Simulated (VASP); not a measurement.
Crystal: NaI.

```
CELL_PARAMETERS angstrom
4.04054 0.00000 0.00000
0.00000 4.04054 0.00000
0.00000 0.00000 4.04054
ATOMIC_POSITIONS crystal
Na 0.00000 0.00000 0.00000
I 0.50000 0.50000 0.50000
```

Program: VASP 6.6.1. Alike in all runs: task single point; potentials or basis VASP PAW PBE potentials, release 64 (Na_pv, I); no spin polarisation; cell as given; smearing gaussian 0.01 eV.

Problem. Order these runs on this cell by their band gap on the k mesh, lowest first.
A. level PBEsol; k mesh 2 × 2 × 2; cutoff (eV) 500
B. level PBE; k mesh 4 × 4 × 4; cutoff (eV) 500
C. level r2SCAN; k mesh 4 × 4 × 4; cutoff (eV) 550

Solution. A (2.01 eV), B (2.29 eV), C (3.06 eV).

Caveats: some runs use coarse meshes; spin-orbit coupling is left out, which moves the levels of the heavy elements.

A k mesh can miss the band edges.

Timing: 3 timed runs behind this (inputs of 2 atoms) needed 2.6 to 19 s of wall time each, on one MPI rank of AMD EPYC 9R45 (Zen 5). The hosts were shared, so the times are rough.
